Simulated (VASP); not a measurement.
BaTe, 16 atoms in the cell. The structure is hexagonal, space group P-6m2 (No. 187). The conventional cell has a = 4.918 Å, b = 4.918 Å, c = 33.602 Å, α = 90.00°, β = 90.00°, γ = 120.00°. Within 4.7 Å of Ba (site symmetry 3m) lie 6 Te at 3.55 Å. Within 4.6 Å of Ba (site symmetry 3m) lie 6 Te at 3.51 Å. Ba (site symmetry 3m) has 6 Te at 3.51 Å within 4.6 Å. Within 4.7 Å of Ba (site symmetry -6m2) lie 6 Te at 3.55 Å. Within 4.7 Å of Ba (site symmetry -6m2) lie 6 Te at 3.55 Å. Within 4.6 Å of Te (site symmetry 3m) lie 6 Ba at 3.51 to 3.55 Å and 1 Te at 4.26 Å. Te (site symmetry 3m) has 6 Ba at 3.51 Å within 4.6 Å. Te (site symmetry 3m) has 6 Ba at 3.51 to 3.55 Å and 1 Te at 4.25 Å within 4.6 Å. 

- Program: VASP 6.6.1
- Task: single point
- Functional: PBE
- Potentials or basis: VASP PAW PBE potentials, release 64 (Ba_sv, Te)
- Cutoff: 520 eV
- k mesh: 6 × 6 × 2
- Occupations: gaussian, width 0.02 eV
- Spin: no spin polarisation
- Dipole correction: no
- Further INCAR settings: LREAL = Auto; ALGO = Normal; EDIFF = 1e-06; NBANDS = 78

Potentials or basis: VASP PAW PBE potentials, release 64 (Ba_sv, Te).

Command:

```console
$ cat potpaw_PBE.64/Ba_sv/POTCAR potpaw_PBE.64/Te/POTCAR > POTCAR
$ mpirun -np 2 vasp_std > vasp.out
```

Hardware: 2 MPI ranks on Intel(R) Xeon(R) Platinum 8259CL CPU @ 2.50GHz (Skylake/Cascade Lake), on a shared host.

Question: How long does it take, and how much memory?

Answer: Run time: 17 min on 2 MPI ranks on Intel(R) Xeon(R) Platinum 8259CL CPU @ 2.50GHz (Skylake/Cascade Lake), on a shared host, peak memory 1.1 GiB a rank. Counts: scf iterations 16, k points 14.
